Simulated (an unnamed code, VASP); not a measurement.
# Si2W: VASP beside the unnamed code

```
CELL_PARAMETERS angstrom
-1.49584 1.49584 3.87781
1.49584 -1.49584 3.87781
1.49584 1.49584 -3.87781
ATOMIC_POSITIONS crystal
Si 0.33466 0.33466 0.00000
Si 0.66534 0.66534 0.00000
W 0.00000 0.00000 0.00000
```

Alike in both runs: task single point; functional LDA; k mesh 20 × 20 × 20; occupations gaussian, width 0.15 eV; no spin polarisation.

|  | VASP | unnamed code |
| --- | --- | --- |
| version | VASP 6.6.1 | unnamed code |
| potentials or method | VASP PAW LDA potentials, release 64 (Si, W_sv), cutoff 520 eV | scalar-relativistic, plane waves, PAW |
| valence electrons in the cell | 22 | 22 |

```tsv
	VASP	unnamed code	unnamed code less VASP
gap on the k mesh at the Fermi level (eV)	none	none	-
rms of the force components (eV/Å)	0.245	0.232	-0.0126
```

LDA's correlation is that of Perdew and Zunger in VASP and of Perdew and Wang (1992) in the unnamed code. Atom by atom the forces differ by 0.013 eV/Å (rms over components). A gap of «none» marks a metal or a gap that the smearing closes.

Neither program's run includes spin-orbit coupling.

Time and hardware:

|  | VASP | unnamed code |
| --- | --- | --- |
| wall time | not given | 16 s |
| run on | 1 core | 2 threads |
| processor | Intel Xeon 6975P-C (Granite Rapids) | Arm Neoverse N1 |
| launch command | `mpirun -np 1 vasp_std > vasp.out` | `dft run input.yaml --threads 2 --pin off --max-ram 4096MiB --backend cpu --events-out ev --progress --plain --runs-dir out` |

Each time is that of a single run on a shared host, so it is rough. A run may also have computed things that aren't shown. The unnamed code was a development build. These times show the scale of the cost.
